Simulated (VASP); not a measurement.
# BaF2 (Fm-3m) in VASP: vibrations by perturbation theory with PBE

Aim: the vibrations by perturbation theory of BaF2 with PBE.

All numbers are computed with VASP 6.6.1; they aren't measurements. Logs are shortened: lines on timing, memory, paths and dates and some standing lists are left out, and cuts for length are marked.

**1. The cell of the first run**

It takes space group Fm-3m (No. 225, cubic). The conventional cell has a = 6.246 Å, b = 6.246 Å, c = 6.246 Å, α = 90.00°, β = 90.00°, γ = 90.00°. Ba (site symmetry m-3m) has 8 F at 2.70 Å within 3.6 Å. F (site symmetry -43m) has 4 Ba at 2.70 Å and 6 F at 3.12 Å within 3.6 Å.

**2. Vibrations by perturbation theory, PBE**

File INCAR:

```
PREC = Accurate
ENCUT = 600
EDIFF = 1E-8
ISMEAR = 0
SIGMA = 0.01
LREAL = False
LASPH = True
NELM = 120
ALGO = Normal
ISIF = 2
LWAVE = False
LCHARG = False
GGA = PE
IBRION = 8
NSW = 1
LEPSILON = True
GGA_COMPAT = False
```

File KPOINTS:

```
Automatic mesh
0
Gamma
  6 6 6
```

File POSCAR:

```
BaF2
1.0
    0.0000000000      3.1232142270      3.1232142270
    3.1232142270      0.0000000000      3.1232142270
    3.1232142270      3.1232142270      0.0000000000
Ba F
1 2
Direct
    0.0000000000      0.0000000000      0.0000000000
    0.2500000000      0.2500000000      0.2500000000
    0.7500000000      0.7500000000      0.7500000000
```

Potentials or basis: VASP PAW PBE potentials, release 64 (Ba_sv, F).

The run is started by

```sh
cat potpaw_PBE.64/Ba_sv/POTCAR potpaw_PBE.64/F/POTCAR > POTCAR
mpirun -np 1 vasp_std > vasp.out
```

OUTCAR:

```text
PREC = Accurate
   ENCUT = 600
   EDIFF = 1E-8
   ISMEAR = 0
   LREAL = False
   LASPH = True
   NELM = 120
   ISIF = 2
   GGA = PE
   IBRION = 8
   NSW = 1
   LEPSILON = True

 ion  position               nearest neighbor table
   1  0.000  0.000  0.000-   3 2.70   3 2.70   3 2.70   2 2.70   3 2.70   2 2.70   2 2.70   2 2.70

   2  0.250  0.250  0.250-   1 2.70   1 2.70   1 2.70   1 2.70
   3  0.750  0.750  0.750-   1 2.70   1 2.70   1 2.70   1 2.70

  LATTYP: Found a face centered cubic cell.
 ALAT       =     6.2464284540

  Lattice vectors:

 A1 = (   0.0000000000,   3.1232142270,   3.1232142270)
 A2 = (   3.1232142270,   0.0000000000,   3.1232142270)
 A3 = (   3.1232142270,   3.1232142270,   0.0000000000)

Analysis of symmetry for initial positions (statically):
=====================================================================
 Subroutine PRICEL returns:
 Original cell was already a primitive cell.

 Routine SETGRP: Setting up the symmetry group for a
 face centered cubic supercell.

 Subroutine GETGRP returns: Found 48 space group operations
 (whereof 48 operations were pure point group operations)
 out of a pool of 48 trial point group operations.

The static configuration has the point symmetry O_h .

Analysis of symmetry for dynamics (positions and initial velocities):
=====================================================================
 Subroutine PRICEL returns:
 Original cell was already a primitive cell.

 Routine SETGRP: Setting up the symmetry group for a
 face centered cubic supercell.

 Subroutine GETGRP returns: Found 48 space group operations
 (whereof 48 operations were pure point group operations)
 out of a pool of 48 trial point group operations.

The dynamic configuration has the point symmetry O_h .

 Subroutine INISYM returns: Found 48 space group operations
 (whereof 48 operations are pure point group operations),
 and found     1 'primitive' translations

----------------------------------------------------------------------------------------

                                     Primitive cell

  volume of cell :      60.9306

  direct lattice vectors                    reciprocal lattice vectors
     0.000000000  3.123214227  3.123214227    -0.160091484  0.160091484  0.160091484
     3.123214227  0.000000000  3.123214227     0.160091484 -0.160091484  0.160091484
     3.123214227  3.123214227  0.000000000     0.160091484  0.160091484 -0.160091484

  length of vectors
     4.416891918  4.416891918  4.416891918     0.277286584  0.277286584  0.277286584

  position of ions in fractional coordinates (direct lattice)
     0.000000000  0.000000000  0.000000000
     0.250000000  0.250000000  0.250000000
     0.750000000  0.750000000  0.750000000

  ion indices of the primitive-cell ions
   primitive index   ion index
                 1           1
                 2           2
                 3           3

----------------------------------------------------------------------------------------

 KPOINTS: Automatic mesh

Automatic generation of k-mesh.
 Grid dimensions read from file:
 generate k-points for:    6    6    6

 Generating k-lattice:

  Cartesian coordinates                     Fractional coordinates (reciprocal lattice)
    -0.026681914  0.026681914  0.026681914     0.166666667  0.000000000  0.000000000
     0.026681914 -0.026681914  0.026681914     0.000000000  0.166666667  0.000000000
     0.026681914  0.026681914 -0.026681914     0.000000000  0.000000000  0.166666667

  Length of vectors
     0.046214431  0.046214431  0.046214431

  Shift w.r.t. Gamma in fractional coordinates (k-lattice)
     0.000000000  0.000000000  0.000000000

 Subroutine IBZKPT returns following result:
 ===========================================

 Found     16 irreducible k-points:

[... 412 lines left out ...]
    total drift:                                0.000000      0.000000      0.000000

  FREE ENERGIE OF THE ION-ELECTRON SYSTEM (eV)
  ---------------------------------------------------
  free  energy   TOTEN  =       -17.1283654270 eV

  energy  without entropy=      -17.1283654270  energy(sigma->0) =      -17.12836543

 HEAD OF MICROSCOPIC STATIC DIELECTRIC TENSOR (INDEPENDENT PARTICLE, excluding Hartree and local field effects)
 ------------------------------------------------------
           2.485245    -0.000000     0.000000
           0.000000     2.485245     0.000000
          -0.000000     0.000000     2.485245
 ------------------------------------------------------

 Free energy of the ion-electron system (eV)
  ---------------------------------------------------
  ---------------------------------------------------
  free energy    TOTEN  =        -0.24560923 eV

  energy without entropy =       -0.24560923

------------------------ aborting loop because EDIFF is reached ----------------------------------------

--------------------------------------- Ionic step        2  -------------------------------------------

------------------------ aborting loop because EDIFF is reached ----------------------------------------

--------------------------------------- Ionic step        3  -------------------------------------------

------------------------ aborting loop because EDIFF is reached ----------------------------------------

 PIEZOELECTRIC TENSOR FIELD DIRECTION 3  (e Angst)
 -----------------------------------------------------------------------------
     0.00009  0.00000 -0.00000           (  0.00000  0.00000  0.00000)
     0.00000  0.00009  0.00000           (  0.00000  0.00000 -0.00000)
    -0.00000 -0.00000  0.00024           (  0.00000 -0.00000 -0.00000)

 PIEZOELECTRIC TENSOR FIELD DIRECTION 3  (C/m^2)
 -----------------------------------------------------------------------------
     0.00002  0.00000 -0.00000
     0.00000  0.00002  0.00000
    -0.00000 -0.00000  0.00006

--------------------------------------- Ionic step        4  -------------------------------------------

------------------------ aborting loop because EDIFF is reached ----------------------------------------

[... ionic steps 5 to 6 ...]

--------------------------------------- Ionic step        7  -------------------------------------------

 Free energy of the ion-electron system (eV)
  ---------------------------------------------------
  ---------------------------------------------------
  free energy    TOTEN  =        -0.54015599 eV

  energy without entropy =       -0.54015599

------------------------ aborting loop because EDIFF is reached ----------------------------------------

 INTERNAL STRAIN TENSOR  FOR ION    2  DIRECTION 1   (eV/Angst):
 -----------------------------------------------------------------------------
     0.00195  0.00000 -0.00000
     0.00000 -0.00214 -2.73889
    -0.00000 -2.73889 -0.00214

 MACROSCOPIC STATIC DIELECTRIC TENSOR (including local field effects in DFT)
 ------------------------------------------------------
           2.331974     0.000000    -0.000000
           0.000000     2.331974    -0.000000
           0.000000     0.000000     2.331974
 ------------------------------------------------------

 PIEZOELECTRIC TENSOR (including local field effects)  for field in x, y, z        (e  Angst)
          XX          YY          ZZ          XY          YZ          ZX
  --------------------------------------------------------------------------------
  x     0.00000     0.00000     0.00000     0.00000     0.00000     0.00000
  y     0.00000     0.00000     0.00000     0.00000     0.00000     0.00000
  z     0.00000     0.00000     0.00000     0.00000     0.00000     0.00000

 PIEZOELECTRIC TENSOR (including local field effects)  for field in x, y, z        (C/m^2)
          XX          YY          ZZ          XY          YZ          ZX
  --------------------------------------------------------------------------------
  x     0.00000     0.00000     0.00000     0.00000     0.00000     0.00000
  y     0.00000     0.00000     0.00000     0.00000     0.00000     0.00000
  z     0.00000     0.00000     0.00000     0.00000     0.00000     0.00000

 BORN EFFECTIVE CHARGES (including local field effects) (in |e|, cummulative output)
 ---------------------------------------------------------------------------------
 ion    1
    1     2.56632     0.00000     0.00000
    2     0.00000     2.56632     0.00000
    3     0.00000     0.00000     2.56632
 ion    2
    1    -1.28316     0.00000     0.00000
    2     0.00000    -1.28316     0.00000
    3     0.00000     0.00000    -1.28316
 ion    3
    1    -1.28316     0.00000     0.00000
    2     0.00000    -1.28316     0.00000
    3     0.00000     0.00000    -1.28316

 INTERNAL STRAIN TENSOR FOR ION    3 for displacements in x,y,z  (eV/Angst):
          X           Y           Z          XY          YZ          ZX
  --------------------------------------------------------------------------------
  x     0.00000     0.00000     0.00000     0.00000     2.73889    -0.00000
  y     0.00000     0.00000     0.00000     0.00000     0.00000     2.73889
  z     0.00000     0.00000     0.00000     2.73889     0.00000    -0.00000

 SECOND DERIVATIVES (NOT SYMMETRIZED)
 ------------------------------------
               1X          1Y          1Z          2X          2Y          2Z          3X          3Y          3Z
  1X    -3.481773    0.000000    0.000000    1.740886    0.000000    0.000000    1.740886    0.000000    0.000000
  1Y     0.000000   -3.481773    0.000000    0.000000    1.740886    0.000000    0.000000    1.740886    0.000000
  1Z     0.000000    0.000000   -3.481773    0.000000    0.000000    1.740886    0.000000    0.000000    1.740886
  2X     1.761114    0.000000    0.000000   -2.959150    0.000000    0.000000    1.198036    0.000000    0.000000
  2Y     0.000000    1.761114    0.000000    0.000000   -2.959150    0.000000    0.000000    1.198036    0.000000
  2Z     0.000000    0.000000    1.761114    0.000000    0.000000   -2.959150    0.000000    0.000000    1.198036
  3X     1.761114    0.000000    0.000000    1.198036    0.000000    0.000000   -2.959150    0.000000    0.000000
  3Y     0.000000    1.761114    0.000000    0.000000    1.198036    0.000000    0.000000   -2.959150    0.000000
  3Z     0.000000    0.000000    1.761114    0.000000    0.000000    1.198036    0.000000    0.000000   -2.959150

 Eigenvectors and eigenvalues of the dynamical matrix
 ----------------------------------------------------

   1 f  =    7.313016 THz    45.949035 2PiTHz  243.935958 cm-1    30.244191 meV
             X         Y         Z           dx          dy          dz
      0.000000  0.000000  0.000000    -0.000000    0.000000   -0.000000
      1.561607  1.561607  1.561607     0.007762    0.707064   -0.000000
      4.684821  4.684821  4.684821    -0.007762   -0.707064    0.000000
[... 43 lines left out ...]
   9 f/i=    0.012741 THz     0.080055 2PiTHz    0.424997 cm-1     0.052693 meV
             X         Y         Z           dx          dy          dz
      0.000000  0.000000  0.000000    -0.762278   -0.451675   -0.012360
      1.561607  1.561607  1.561607    -0.281894   -0.167031   -0.004571
      4.684821  4.684821  4.684821    -0.281894   -0.167031   -0.004571

--------------------------------------------------------------------------------------------------------

 MACROSCOPIC STATIC DIELECTRIC TENSOR IONIC CONTRIBUTION
 ------------------------------------------------------
           5.595869     0.000000     0.000000
           0.000000     5.595869    -0.000000
           0.000000    -0.000000     5.595869
 ------------------------------------------------------

 ELASTIC MODULI CONTR FROM IONIC RELAXATION (kBar)
 Direction    XX          YY          ZZ          XY          YZ          ZX
 --------------------------------------------------------------------------------
 XX           0.0000      0.0000      0.0000      0.0000      0.0000      0.0000
 YY           0.0000      0.0000      0.0000      0.0000      0.0000      0.0000
 ZZ           0.0000      0.0000      0.0000      0.0000      0.0000      0.0000
 XY           0.0000      0.0000      0.0000    -94.8974     -0.0000      0.0000
 YZ           0.0000      0.0000      0.0000     -0.0000    -94.8974      0.0000
 ZX           0.0000      0.0000      0.0000      0.0000      0.0000    -94.8974
 --------------------------------------------------------------------------------

 PIEZOELECTRIC TENSOR IONIC CONTR  for field in x, y, z        (C/m^2)
          XX          YY          ZZ          XY          YZ          ZX
  --------------------------------------------------------------------------------
  x     0.00000     0.00000     0.00000     0.00000    -0.00000    -0.00000
  y     0.00000     0.00000     0.00000     0.00000     0.00000    -0.00000
  z     0.00000     0.00000     0.00000     0.00000     0.00000     0.00000
```

Run time: 7 min. Hardware: 1 thread of Intel Xeon Platinum 8259CL at 2.50GHz (Skylake/Cascade Lake), shared host; peak memory 0.37 GiB.

Results:

- Electronic dielectric tensor (diagonal): 2.33
- Born charges (mean of the diagonal): Ba +2.57; F -1.28 e
- Highest phonon frequency at Γ, LO-TO splitting left out: 244 cm⁻¹

Phonon frequencies in cm⁻¹ (negative: imaginary):
```csv
q point,frequencies
"(0.000, 0.000, 0.000)",0 0 0 179 179 179 244 244 244
```

Electronic dielectric tensor:
```
2.33 0.00 0.00
0.00 2.33 0.00
0.00 0.00 2.33
```

Born effective charge tensors (e):
atom 1, Ba
```
2.57 0.00 0.00
0.00 2.57 0.00
0.00 0.00 2.57
```
atom 2, F
```
-1.28  0.00  0.00
 0.00 -1.28  0.00
 0.00  0.00 -1.28
```
atom 3, F
```
-1.28  0.00  0.00
 0.00 -1.28  0.00
 0.00  0.00 -1.28
```

Caveat: spin-orbit coupling is left out, which moves the levels of the heavy elements.
